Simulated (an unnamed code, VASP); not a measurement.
GaN in VASP and in the unnamed code

The input POSCAR:

```
GaN
1.0
    3.1353519534      0.0000000000      0.0000000000
   -1.5676759767      2.7152944415      0.0000000000
    0.0000000000      0.0000000000      5.1835962425
Ga N
2 2
Direct
    0.3333333333      0.6666666667      0.9991101046
    0.6666666667      0.3333333333      0.4991101046
    0.3333333333      0.6666666667      0.3758898954
    0.6666666667      0.3333333333      0.8758898954
```

The input INCAR.step1:

```
ALGO = Normal ; EDIFF = 1E-4
ENCUT = 520 ; GGA = PE
ISMEAR = 0 ; LASPH = T
LCHARG = F ; LREAL = F
LWAVE = T ; NBANDS = 26
NELM = 100 ; PREC = Accurate
SIGMA = 0.05
```

INCAR.step2

```
ALGO = Normal ; EDIFF = 1E-6
ENCUT = 520 ; ISIF = 2
ISMEAR = 0 ; ISTART = 1
LASPH = T ; LCHARG = F
LMIXTAU = T ; LREAL = F
LWAVE = F ; METAGGA = R2SCAN
NBANDS = 26 ; NELM = 100
PREC = Accurate ; SIGMA = 0.05
```

File KPOINTS:

```
k-points
0
Gamma
  12 12 6
```

Input for the unnamed code:

```yaml
crystal:
  lattice:
    - [3.1353519534, 0.0, 0.0]
    - [-1.5676759767, 2.7152944415, 0.0]
    - [0.0, 0.0, 5.1835962425]
  atoms:
    - { symbol: Ga, position: [0.3333333333, 0.6666666667, 0.9991101046] }
    - { symbol: Ga, position: [0.6666666667, 0.3333333333, 0.4991101046] }
    - { symbol: "N", position: [0.3333333333, 0.6666666667, 0.3758898954] }
    - { symbol: "N", position: [0.6666666667, 0.3333333333, 0.8758898954] }
basis:
  ecutwfc: 500
kpoints:
  mp_grid: { grid: [12, 12, 6] }
hamiltonian:
  xc: r2scan
scf:
  occupations: { method: gaussian, width: 0.05 }
output:
  forces: true
  stress: true
  eigenvalues: true
```

Change from the starting cell: strain -0.015 along x and y, +0.000 along z, atoms carried along.

Alike in both runs: task single point; functional r2SCAN; k mesh 12 × 12 × 6; occupations gaussian, width 0.05 eV; no spin polarisation.

|  | VASP | unnamed code |
| --- | --- | --- |
| version | VASP 6.6.1 | unnamed code |
| potentials or method | VASP PAW PBE potentials, release 64 (Ga_d, N) | scalar-relativistic, plane waves, PAW |
| plane-wave cutoff (eV) | 520 | 500 |
| valence electrons in the cell | 36 | 36 |

|  | VASP | unnamed code | unnamed code less VASP |
| --- | --- | --- | --- |
| gap on the k mesh at the Fermi level (eV) | 2.51 | 2.51 | +0.009 |
| least direct gap on the mesh (eV) | 2.51 | 2.51 | +0.009 |
| pressure (GPa) | 7.6 | 6.4 | -1.18 |
| traceless stress, the component that is largest in VASP (GPa) | -4.49 | -4.36 | +0.130 |
| rms of the force components (eV/Å) | 0.112 | 0.103 | -0.0093 |

VASP's potentials were made for PBE, not for r2SCAN. Atom by atom the forces differ by 0.009 eV/Å (rms over components).

Cost of the runs:

|  | VASP | unnamed code |
| --- | --- | --- |
| wall time | not given | 7.9 s |
| run on | 1 core | 2 threads |
| processor | Intel Xeon Platinum 8488C (Sapphire Rapids) | virtual AMD Turin (Zen 5) |
| launch command | `mpirun -np 1 vasp_std > vasp.out` | `dft run input.yaml --threads 2 --pin off --max-ram 5120MiB --backend cpu --events-out ev --progress --plain --runs-dir out` |

Each run was timed once on a host shared with other jobs, which can slow it. A run may also have computed things that aren't shown. The unnamed code was a development build. These times show the scale of the cost.
